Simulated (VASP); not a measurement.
Input of a VASP 6.6.1 run:

File INCAR:

```
SYSTEM = Yb
PREC = Accurate
ENCUT = 520
EDIFF = 1E-6
ISMEAR = -1
SIGMA = 0.05
LREAL = .False.
LASPH = .True.
NELM = 150
ALGO = Normal
ISIF = 2
LWAVE = .False.
LCHARG = .True.
ISPIN = 2
MAGMOM = 1.5
LORBIT = 11
NUPDOWN = 1.5
LMAXMIX = 6
GGA = PS
LELF = .True.
LVHAR = .True.
NBANDS = 22
```

The input KPOINTS:

```
regular mesh
0
Gamma
  7 7 7
  0 0 0
```

POSCAR

```
Yb
1.0
    0.0000000000      2.7431000000      2.7431000000
    2.7431000000      0.0000000000      2.7431000000
    2.7431000000      2.7431000000      0.0000000000
Yb
1
Direct
    0.0000000000      0.0000000000      0.0000000000
```

Potentials or basis: VASP PAW PBE potentials, release 64 (Yb).

Launch:

```bash
$ cat potpaw_PBE.64/Yb/POTCAR > POTCAR
$ mpirun -np 1 vasp_std > vasp.out
```

(1) Estimate the pressure.

Results:

(1) -3.8 GPa.

Caveat: the cell stands under tension; the PAW data sets were made with another functional, which shifts forces and pressure a little; the total moment is fixed, so each spin has its own Fermi level and the state may be an excited one.

Cost: the PBEsol single point behind this took 2.8 min of wall time on one MPI rank of virtual AMD Turin. The host was shared with other jobs, which can slow a run.
